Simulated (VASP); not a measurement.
A run of VASP 6.6.1:

The input INCAR:

```
PREC = Accurate
ENCUT = 400
EDIFF = 1E-6
ISMEAR = 1
SIGMA = 0.15
LREAL = False
LASPH = True
NELM = 120
ALGO = Normal
ISIF = 2
LWAVE = False
LCHARG = False
GGA = PE
NBANDS = 25
GGA_COMPAT = False
```

KPOINTS

```
Automatic mesh
0
Gamma
  3 3 4
```

Contents of POSCAR:

```
CdP
1.0
    4.3811760000      0.0000000000      0.0000000000
    0.0000000000      4.3811760000      0.0000000000
    0.0000000000      0.0000000000      4.1402390000
Cd P
2 2
Direct
    0.0013717778      0.5024233220      0.4947615343
    0.4918798058     -0.0081174552      0.4975884242
    0.0053529007      0.0220500158     -0.0021663001
    0.5158007804      0.4996062701      0.0120937463
```

Potentials or basis: VASP PAW PBE potentials, release 64 (Cd, P).

The run is started by

```console
$ cat potpaw_PBE.64/Cd/POTCAR potpaw_PBE.64/P/POTCAR > POTCAR
$ mpirun -np 1 vasp_std > vasp.out
```

Hardware: 1 thread of Intel Xeon 8259CL, with other jobs on the host.

Task: How long does it take, and how much memory?

Result: Run time: 40 s on 1 thread of Intel Xeon 8259CL, on a shared host, peak memory 0.14 GiB. Counts: scf iterations 13, k points 19.
